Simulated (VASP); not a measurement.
# W32F (a cell with a defect) in VASP: a series of runs, part 3 of 3

VASP 6.6.1. Earlier steps stand in the parts before.

### 6 Single point, PBE

File INCAR:

```
PREC = Accurate
ENCUT = 520
EDIFF = 1E-6
ISMEAR = 1
SIGMA = 0.1
LREAL = Auto
LASPH = T
NELM = 80
ALGO = Normal
ISIF = 2
LWAVE = F
LCHARG = T
GGA = PE
LELF = T
LVHAR = T
NBANDS = 250
LUSENCCL = F
```

File KPOINTS:

```
Automatic mesh
0
Gamma
  2 2 2
```

File POSCAR:

```
W32F
1.0
    0.0000000000      6.3684112200      6.3684112200
    6.3684112200      0.0000000000      6.3684112200
    6.3684112200      6.3684112200      0.0000000000
W F
32 1
Direct
   -0.0027696076      0.0008019269      0.0031682941
    0.1234954799      0.1245451923      0.1310545081
    0.2473819522      0.2518799343      0.2519752485
    0.3995193482      0.3685650029      0.3504028592
   -0.0038571630      0.0067886634      0.5019961635
    0.1210205298      0.1246911471      0.6287660080
    0.2569547480      0.2262191385      0.7778169984
    0.3736040934      0.3781425880      0.8763415721
   -0.0023033217      0.5017148531      0.0025212725
    0.1239451211      0.6277791056      0.1257270412
    0.2502664236      0.7550111533      0.2489670414
    0.3741104991      0.8789502290      0.3756174684
   -0.0283927174      0.5110470080      0.4928977404
    0.1145021851      0.6536291166      0.6353633364
    0.2477430313      0.7552912860      0.7535501924
    0.3751187569      0.8729504594      0.8794085851
    0.5017409193     -0.0005009884      0.0044812590
    0.6260784460      0.1237047943      0.1237153150
    0.7525716909      0.2504555602      0.2487014336
    0.8701449716      0.3777196410      0.3746918843
    0.4979380085      0.0014411758      0.5022866598
    0.6240969471      0.1275985441      0.6258531151
    0.7465101319      0.2512864582      0.7526683398
    0.8704987490      0.3752128934      0.8792635724
    0.5009342817      0.5019866635     -0.0027484877
    0.6247141340      0.6283677925      0.1250281228
    0.7453413161      0.7560622004      0.2478916555
    0.8734527825      0.8782359221      0.3762154197
    0.5007193929      0.5044275392      0.4995470440
    0.6185907071      0.6292560046      0.6262514876
    0.7472532529      0.7519696569      0.7521227563
    0.8695237805      0.8802380698      0.8802821938
    0.1853397118      0.4398853031      0.5641186437
```

Potentials or basis: VASP PAW PBE potentials, release 64 (W_sv, F).

Launch:

```console
> cat potpaw_PBE.64/W_sv/POTCAR potpaw_PBE.64/F/POTCAR > POTCAR
> mpirun -np 1 vasp_std > vasp.out
```

It took 8.3 min on 1 × NVIDIA H100 80GB with 1 thread of AMD EPYC 7R13 (Zen 3), shared host; peak memory 2 GiB.

The run converged. Its results:

```yaml
Free_energy: -413.8559 eV
Pressure: 6.7 GPa
Largest_force: 0.102 eV/Å
Band_gap_on_the_k_mesh: zero (an odd number of electrons rules out a gap without spin polarisation)
```

Forces in eV/Å, atoms in the order of the input:
```
W    0.003 -0.008 -0.006
W    0.001  0.012  0.000
W   -0.010  0.001 -0.006
W   -0.086 -0.012  0.029
W    0.012  0.002  0.008
W    0.002 -0.005 -0.002
W   -0.005  0.091 -0.046
W   -0.005  0.013 -0.003
W    0.003 -0.003 -0.015
W    0.007 -0.013  0.003
W    0.001  0.006  0.004
W   -0.011  0.000  0.010
W    0.003 -0.090 -0.033
W    0.090 -0.007  0.029
W    0.010  0.010  0.005
W    0.001  0.014 -0.005
W    0.000 -0.008  0.006
W    0.017 -0.002 -0.011
W   -0.017  0.012  0.005
W   -0.010 -0.009  0.006
W   -0.004 -0.003 -0.013
W    0.008  0.013  0.001
W    0.002  0.009  0.001
W    0.001  0.001 -0.004
W   -0.021 -0.003  0.012
W    0.009  0.002  0.007
W    0.004  0.008 -0.007
W   -0.009 -0.015  0.007
W    0.001 -0.006  0.013
W    0.011 -0.008  0.006
W    0.012 -0.002 -0.002
W   -0.018 -0.003 -0.009
F   -0.002  0.004  0.008
```

Stress tensor (GPa, compression positive):
```
6.48 0.00 0.00
0.00 6.50 0.02
0.00 0.02 7.16
```

Levels at points of the mesh, in eV from the Fermi level:
```csv
k point,band 223,band 224,band 225,band 226,band 227,band 228,band 229,band 230
"(0.00, 0.00, 0.00)",-0.53,-0.53,-0.49,-0.10,-0.10,0.00,0.57,0.58
"(0.50, 0.00, 0.00)",-1.02,-1.01,-0.91,-0.15,0.01,0.21,0.28,0.38
"(0.00, 0.50, 0.00)",-1.02,-1.01,-0.91,-0.15,0.01,0.21,0.28,0.38
"(0.00, 0.00, 0.50)",-1.02,-1.01,-0.91,-0.15,0.01,0.21,0.28,0.38
"(0.50, 0.50, 0.50)",-1.02,-1.01,-0.91,-0.15,0.01,0.21,0.28,0.38
"(0.50, 0.50, 0.00)",-0.77,-0.76,-0.71,-0.53,-0.37,-0.16,-0.07,-0.01
"(0.00, 0.50, 0.50)",-0.82,-0.66,-0.51,-0.43,-0.40,-0.34,-0.02,0.13
"(0.50, 0.00, 0.50)",-0.82,-0.66,-0.51,-0.43,-0.40,-0.34,-0.02,0.13
```

Caveat: the k points lie up to 0.43 Å⁻¹ apart, too coarse for converged energies and pressures of a metal; spin-orbit coupling is left out, which moves the levels of the heavy elements.

### 7 Single point, r2SCAN

File POSCAR:

```
W32F
1.0
    0.0000000000      6.3684112200      6.3684112200
    6.3684112200      0.0000000000      6.3684112200
    6.3684112200      6.3684112200      0.0000000000
W F
32 1
Direct
   -0.0056294100     -0.0010191900      0.0048318100
    0.1193558100      0.1256970500      0.1314043400
    0.2452919200      0.2530050400      0.2491190000
    0.3633909000      0.3864586500      0.3506952000
    0.0016348600     -0.0002303200      0.5023650200
    0.1224993600      0.1270763300      0.6262957900
    0.2209160700      0.2438114200      0.7782871200
    0.3700577900      0.3797944400      0.8796286900
   -0.0043322300      0.5036902900      0.0035390400
    0.1185830300      0.6312644400      0.1241384200
    0.2466690700      0.7536007900      0.2522530300
    0.3725962600      0.8820483300      0.3750532100
   -0.0037550800      0.5031840300      0.5026738400
    0.1195689700      0.6302810800      0.6291455000
    0.2461542800      0.7541837900      0.7530497000
    0.3729040600      0.8766678400      0.8767091800
    0.4965384200      0.0029032300      0.0029508600
    0.6232794000      0.1265719800      0.1254317600
    0.7498689100      0.2504664000      0.2493333700
    0.8731853400      0.3769437600      0.3764324000
    0.4993894900     -0.0000218500      0.4998154700
    0.6485148500      0.1013345800      0.6358051700
    0.7469502300      0.2533084200      0.7525419900
    0.8678011100      0.3772514600      0.8798490900
    0.4968422900      0.5045605800     -0.0024330200
    0.6227749200      0.6273568000      0.1260154600
    0.7508683600      0.7554779200      0.2483358000
    0.8737806500      0.8760730300      0.3759243300
    0.5060410400      0.5289333700      0.4931618300
    0.6241481400      0.6304918500      0.6266105600
    0.7500797200      0.7482142200      0.7539152600
    0.8750722400      0.8747740400      0.8806240200
    0.4347096800      0.3151421000      0.5644943400
```

File INCAR.step1:

```
SYSTEM = W32F
ALGO     = Normal         ! electronic algorithm
EDIFF    = 1E-4           ! SCF threshold, eV
ENCUT    = 520            ! plane-wave cutoff, eV
GGA      = PE             ! functional
ISMEAR   = 1              ! smearing method
LASPH    = .TRUE.         ! aspherical terms in the spheres
LCHARG   = .FALSE.        ! write CHGCAR
LREAL    = Auto         
LUSENCCL = .FALSE.      
LWAVE    = .TRUE.         ! write WAVECAR
NBANDS   = 250            ! bands
NELM     = 60             ! most SCF steps
PREC     = Accurate       ! precision mode
SIGMA    = 0.1            ! smearing width, eV
```

File INCAR.step2:

```
SYSTEM = W32F
ALGO     = Normal         ! electronic algorithm
EDIFF    = 1E-7           ! SCF threshold, eV
ENCUT    = 520            ! plane-wave cutoff, eV
ISIF     = 2              ! what is computed and relaxed
ISMEAR   = 1              ! smearing method
ISTART   = 1            
LASPH    = .TRUE.         ! aspherical terms in the spheres
LCHARG   = .FALSE.        ! write CHGCAR
LMIXTAU  = .TRUE.       
LREAL    = Auto         
LUSENCCL = .FALSE.      
LWAVE    = .FALSE.        ! write WAVECAR
METAGGA  = R2SCAN         ! meta-GGA
NBANDS   = 250            ! bands
NELM     = 60             ! most SCF steps
PREC     = Accurate       ! precision mode
SIGMA    = 0.1            ! smearing width, eV
```

File KPOINTS:

```
k-points
0
G
  2 2 2
  0 0 0
```

Launch:

```console
> cat potpaw_PBE.64/W_sv/POTCAR potpaw_PBE.64/F/POTCAR > POTCAR
> cp INCAR.step1 INCAR
> mpirun -np 1 vasp_std > vasp.out
> cp INCAR.step2 INCAR
> mpirun -np 1 vasp_std > vasp.out
```

Run time: 12 min. Hardware: 1 × NVIDIA H100 80GB with 1 thread of AMD EPYC 7R13 (Zen 3), shared host; peak memory 2 GiB.

Results (log left out):

* Free energy: -1644.1883 eV
* Pressure: 2.8 GPa
* Largest force: 0.111 eV/Å
* Band gap on the k mesh: zero (an odd number of electrons rules out a gap without spin polarisation)

Forces on the atoms (eV/Å):
```
W   -0.015  0.000  0.007
W   -0.006 -0.013 -0.045
W    0.006 -0.045  0.013
W    0.044  0.101  0.000
W    0.005  0.046 -0.012
W    0.016  0.000 -0.012
W   -0.047  0.000  0.101
W    0.047  0.035  0.000
W    0.023  0.000  0.033
W    0.016  0.006  0.000
W   -0.015 -0.011 -0.001
W   -0.006  0.014  0.045
W   -0.015 -0.011  0.001
W    0.047 -0.033  0.000
W    0.023  0.000 -0.033
W    0.016  0.000 -0.012
W   -0.015  0.011  0.000
W   -0.024  0.033  0.000
W   -0.046 -0.002  0.034
W    0.016  0.000  0.012
W   -0.046 -0.002 -0.034
W    0.046 -0.101  0.000
W   -0.015  0.011  0.000
W   -0.006  0.014 -0.045
W    0.006 -0.045 -0.013
W    0.016  0.000  0.012
W   -0.015  0.000 -0.007
W   -0.024 -0.035  0.000
W   -0.047  0.000 -0.101
W   -0.006 -0.013  0.045
W    0.005  0.046  0.012
W    0.017 -0.006  0.000
F   -0.001 -0.002  0.000
```

Stress tensor (GPa, compression positive):
```
3.32 0.00 0.00
0.00 2.58 0.00
0.00 0.00 2.58
```

Levels at points of the mesh, in eV from the Fermi level:
```tsv
k point	band 225	band 226	band 227	band 228	band 229	band 230	band 231	band 232
(0.00, 0.00, 0.00)	-0.59	-0.17	-0.17	-0.10	0.39	0.41	0.45	0.45
(0.50, 0.00, 0.00)	-1.02	-0.22	0.02	0.19	0.27	0.40	0.47	0.50
(0.00, 0.00, 0.50)	-1.02	-0.22	0.02	0.19	0.27	0.40	0.47	0.50
(0.50, 0.50, 0.00)	-0.60	-0.51	-0.47	-0.35	-0.03	0.16	0.39	0.39
(0.00, 0.50, 0.50)	-0.80	-0.63	-0.45	-0.14	-0.02	-0.01	0.15	0.15
(0.50, 0.00, 0.50)	-0.60	-0.51	-0.47	-0.35	-0.03	0.16	0.39	0.39
```

Caveat: the k points lie up to 0.43 Å⁻¹ apart, too coarse for converged energies and pressures of a metal; the PAW data sets were made with another functional, which shifts forces and pressure a little; spin-orbit coupling is left out, which moves the levels of the heavy elements.

### 8 Summary

```tsv
level	cell	gap on the mesh (eV)	pressure (GPa)	largest force (eV/Å)
PBE	as given, atomic positions A	none	6.7	0.10
PBE	as given, atomic positions B	none	6.7	0.10
PBE	as given, atomic positions C	none	6.7	0.10
r2SCAN	as given, atomic positions A	none	2.8	0.11
```

Alike in all rows: task single point; potentials or basis VASP PAW PBE potentials, release 64 (W_sv, F); no spin polarisation; k mesh 2 × 2 × 2; cutoff (eV) 520; smearing methfessel-paxton 0.1 eV.

Caveats: all runs use coarse meshes; spin-orbit coupling is left out, which moves the levels of the heavy elements; the PAW data sets were made with another functional, which shifts forces and pressure a little (at least some runs).

Total energies depend on the potentials used, so only differences within one code and one set of settings carry meaning.
